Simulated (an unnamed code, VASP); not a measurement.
Two plane-wave programs on Ba2RuN2

File INCAR:

```
  PREC = Accurate
  ENCUT = 700
  EDIFF = 1E-6
  ISMEAR = -1
  SIGMA = 0.02
  LREAL = False
  LASPH = True
  NELM = 120
  ALGO = Normal
  ISIF = 2
  LWAVE = False
  LCHARG = False
  GGA = CA
  NBANDS = 31
  GGA_COMPAT = False
```

The input KPOINTS:

```
Automatic mesh
0
Gamma
  8 8 8
```

Contents of POSCAR:

```
Ba2RuN2
1.0
   -2.0836869646      2.0836869646      6.5378295090
    2.0836869646     -2.0836869646      6.5378295090
    2.0836869646      2.0836869646     -6.5378295090
Ba Ru N
2 1 2
Direct
    0.1387171376      0.1387171376      0.0000000000
    0.8612828624      0.8612828624      0.0000000000
    0.5000000000      0.5000000000      0.0000000000
    0.6382847492      0.6382847492      0.0000000000
    0.3617152508      0.3617152508      0.0000000000
```

Input for the unnamed code:

```yaml
crystal:
  lattice:
    - [-2.0836869646, 2.0836869646, 6.537829509]
    - [2.0836869646, -2.0836869646, 6.537829509]
    - [2.0836869646, 2.0836869646, -6.537829509]
  atoms:
    - { symbol: Ba, position: [0.1387171376, 0.1387171376, 0.0] }
    - { symbol: Ba, position: [0.8612828624, 0.8612828624, 0.0] }
    - { symbol: Ru, position: [0.5, 0.5, 0.0] }
    - { symbol: "N", position: [0.6382847492, 0.6382847492, 0.0] }
    - { symbol: "N", position: [0.3617152508, 0.3617152508, 0.0] }
kpoints:
  mp_grid: { grid: [8, 8, 8] }
  band_path:
    path:
      - [0.0, 0.0, 0.0]
      - [0.0, 0.0, 0.5]
      - [0.25, 0.25, 0.25]
      - [0.0, 0.5, 0.0]
      - [0.5, 0.5, -0.5]
      - [0.2753943895, 0.7246056105, -0.2753943895]
      - [-0.2753943895, 0.2753943895, 0.2753943895]
      - [-0.050788779, 0.050788779, 0.5]
      - [0.5, 0.5, -0.050788779]
      - [-0.0304732674, 0.0304732674, 0.5]
    npoints: 1
hamiltonian:
  xc: lda
scf:
  occupations: { method: fermi_dirac, width: 0.02 }
  n_extra_bands: 5
output:
  forces: true
  stress: true
  eigenvalues: true
  write_density: true
  write_potential: true
  elf: true
  volumetric_format: npy
```

Alike in both runs: task single point; functional LDA; k mesh 8 × 8 × 8; occupations fermi-dirac, width 0.02 eV; no spin polarisation.

```csv
,VASP,unnamed code
version,VASP 6.6.1,unnamed code
potentials or method,"VASP PAW LDA potentials, release 64 (Ba_sv, Ru_sv, N)","plane waves, PAW"
plane-wave cutoff (eV),700,420
valence electrons in the cell,46,46
```

```csv
,VASP,unnamed code,unnamed code less VASP
pressure (GPa),-3.8,-4.7,-0.89
"traceless stress, the component that is largest in VASP (GPa)",-1.27,-1.06,+0.216
rms of the force components (eV/Å),0.159,0.144,-0.0147
```

LDA's correlation is that of Perdew and Zunger in VASP and of Perdew and Wang (1992) in the unnamed code. Atom by atom the forces differ by 0.022 eV/Å (rms over components).

Neither program's run includes spin-orbit coupling.

Time and hardware:

- unnamed code: 4.2 s of wall time on 4 threads of an Arm Neoverse V2, started by `dft run input.yaml --threads 4 --pin off --max-ram 5529MiB --backend cpu --events-out ev --progress --plain --runs-dir out`.

Each run was timed once on a host shared with other jobs, which can slow it. A run may also have computed things that aren't shown. The unnamed code was a development build.
